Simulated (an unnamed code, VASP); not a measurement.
One calculation of Ga8As7Se, two programs

```
Ga Se As
1.0
     0.00000    5.60338   -5.60338
     5.60338    5.60338    0.00000
     5.60338    0.00000   -5.60338
Ga Se As
8 1 7
Direct
  0.49939 0.99839 0.50194
  0.49928 0.50073 0.50191
  0.99382 0.99573 0.51507
  0.99639 0.50101 0.50238
  0.51065 0.99647 0.99784
  0.49938 0.50056 0.99995
  0.99524 0.99552 0.99680
  0.99422 0.51311 0.99731
  0.12298 0.12532 0.12709
  0.12551 0.62314 0.12850
  0.62265 0.12675 0.12815
  0.62169 0.62389 0.12813
  0.12556 0.12718 0.62435
  0.12542 0.62333 0.62481
  0.62136 0.12692 0.62525
  0.62333 0.62515 0.62671
```

Alike in both runs: functional LDA; k mesh 3 × 3 × 3; occupations gaussian, width 0.02 eV; collinear spin.

The unnamed code relaxed the structure, and its values are those at the end. VASP's run is a single point on that final structure, the one shown.

|  | VASP | unnamed code |
| --- | --- | --- |
| version | VASP 6.6.1 | unnamed code |
| potentials or method | VASP PAW LDA potentials, release 64 (Ga_d, Se, As) | scalar-relativistic, plane waves, PAW |
| plane-wave cutoff (eV) | 520 | 420 |
| valence electrons in the cell | 145 | 225 |

VASP gave:

- gap on the k mesh at the Fermi level (eV): none
- rms of the force components (eV/Å): 0.006
- net moment per atom (μB): 0.00

Problem. Estimate the unnamed code's values.

Solution. gap on the k mesh at the Fermi level (eV): none; rms of the force components (eV/Å): 0.004; net moment per atom (μB): 0.00.

LDA's correlation is that of Perdew and Zunger in VASP and of Perdew and Wang (1992) in the unnamed code. A gap of «none» marks a metal or a gap that the smearing closes. VASP's potentials hold 145 valence electrons a cell and the unnamed code's 225, so a difference there can come from the potentials and not from the codes. The unnamed code's warnings: seeded moment not kept.

Time and hardware:

|  | unnamed code | VASP |
| --- | --- | --- |
| wall time | 266 s | not given |
| run on | 4 threads | 4 cores (one MPI rank each) |
| processor | Intel Xeon at 2.1 GHz (Emerald Rapids) | Intel Xeon Platinum 8488C (Sapphire Rapids) |
| launch command | `dft run input.yaml --threads 4 --pin off --max-ram 8192MiB --backend cpu --events-out ev --progress --plain --runs-dir out` | `mpirun -np 4 vasp_std > vasp.out` |

Each time is that of a single run on a host shared with other jobs, which can slow it. The unnamed code's time covers its whole relaxation, of 4 steps. The unnamed code was a development build.
